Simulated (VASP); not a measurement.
Here is a VASP 6.6.1 calculation.

File INCAR:

```
SYSTEM = Hf6SiO16
  PREC = Accurate
  ENCUT = 520
  EDIFF = 1E-6
  ISMEAR = -1
  SIGMA = 0.01
  LREAL = .False.
  LASPH = .True.
  NELM = 120
  ALGO = Normal
  ISIF = 2
  LWAVE = .False.
  LCHARG = .False.
  GGA = PE
  NBANDS = 97
  NELECT = 164.0
  GGA_COMPAT = .False.
```

File KPOINTS:

```
regular mesh
0
Gamma
  1 1 1
  0 0 0
```

File POSCAR:

```
Hf6SiO16
1.0
    0.0000000000      5.0697034800      5.1017273300
    5.2943205200      0.0000000000      5.1017273300
    5.2943205200      5.0697034800      0.0000000000
Hf Si O
6 1 16
Direct
    0.2600390453      0.0005695514     -0.0124724953
    0.7880268635      1.0255463444      0.4656257465
    0.3280356643     -0.0048809966      0.4548012443
    0.7395465773      0.5465615535     -0.0295222111
    0.1783473793      0.5650186916      0.4329915308
    0.7964835587      1.0349322335      0.9845135026
    0.5762162796      0.4400138449      0.6492354701
   -0.1998897446      0.3337430370      0.2600455310
    0.5835950799      0.6860721487      0.4624544615
    0.3559917193      0.4277845865      0.6465393005
    1.0008659077      0.8461938018      0.2001814562
    0.1765549601      0.3252527287      0.4035984970
    0.5143620847      0.9673995836      0.7179232007
    0.4183272731      0.6564875191      0.1441381672
    0.7696957561      0.1914765455      0.6553779249
    0.1376317401      0.9166492224      0.3979187138
    0.5807440665      0.4279719363      0.8756620190
    0.4383104422      0.0762170561      0.0681980765
    0.8823732285      0.6691626510      0.6313326579
   -0.0122803566      0.2562730123      0.9085631506
    0.8255307527      0.7613029757     -0.0288439216
    0.1579588816      0.9274611422      0.7788684927
    0.6077946308      0.0947623206      0.2850917121
```

Potentials or basis: VASP PAW PBE potentials, release 64 (Hf_pv, Si, O).

Command:

```console
$ cat potpaw_PBE.64/Hf_pv/POTCAR potpaw_PBE.64/Si/POTCAR potpaw_PBE.64/O/POTCAR > POTCAR
$ mpirun -np 1 vasp_gam > vasp.out
```

(1) What does it give for the largest force?

## Answers

(1) 0.498 eV/Å.

Caveat: the k points lie up to 1.06 Å⁻¹ apart, too coarse for converged energies, forces and pressures; the cell carries a net charge on a neutralising background, which shifts energy and pressure.

Timing: the PBE single point behind this (23 atoms in its input) took 79 s (wall time) on one MPI rank of Intel Xeon 8481C. The host was shared with other jobs, which can slow a run.
